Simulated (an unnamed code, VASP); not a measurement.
C in VASP and in the unnamed code

```
CELL_PARAMETERS angstrom
-1.83750 2.59555 3.16088
1.83750 -2.59555 3.16088
1.83750 2.59555 -3.16088
ATOMIC_POSITIONS crystal
C 0.83497 0.12932 0.29435
C 0.16503 0.45938 0.29435
C 0.83497 0.54062 0.70565
C 0.16503 0.87068 0.70565
C 0.22705 0.71500 0.94205
C 0.77295 0.71500 0.48795
C 0.77295 0.28500 0.05795
C 0.22705 0.28500 0.51205
C 0.51250 0.16105 0.35145
C 0.48750 0.83895 0.64855
C 0.80960 0.16105 0.64855
C 0.19040 0.83895 0.35145
```

Alike in both runs: task relaxation of cell and atoms; functional PBE; k mesh 6 × 6 × 6; occupations gaussian, width 0.1 eV; no spin polarisation.

```csv
,VASP,unnamed code
version,VASP 6.6.1,unnamed code
potentials or method,"VASP PAW PBE potentials, release 64 (C), cutoff 600 eV","scalar-relativistic, plane waves, PAW"
valence electrons in the cell,48,48
```

```csv
,VASP,unnamed code,unnamed code less VASP
relaxed volume (Å³/atom),8.99,14.94,+5.953
relaxed cell length with the largest relative difference (Å),5.890,7.516,+1.6269
```

One of these differences is far larger than is usual between the two programs; its cause wasn't traced.

Noted on VASP's run: the volume moved by over 15 %.

Time and hardware:

|  | VASP | unnamed code |
| --- | --- | --- |
| wall time | not given | 11 min |
| run on | 1 core | 1 thread |
| processor | Intel Xeon 8259CL | Arm Neoverse V1 |
| launch command | `mpirun -np 1 vasp_std > vasp.out` | `dft run input.yaml --threads 1 --pin off --max-ram 2560MiB --backend cpu --events-out ev --progress --plain --runs-dir out` |

Each time is that of a single run on a shared host, so it is rough. The unnamed code's time covers its whole relaxation, of 62 steps. The unnamed code was a development build. These times show the scale of the cost.
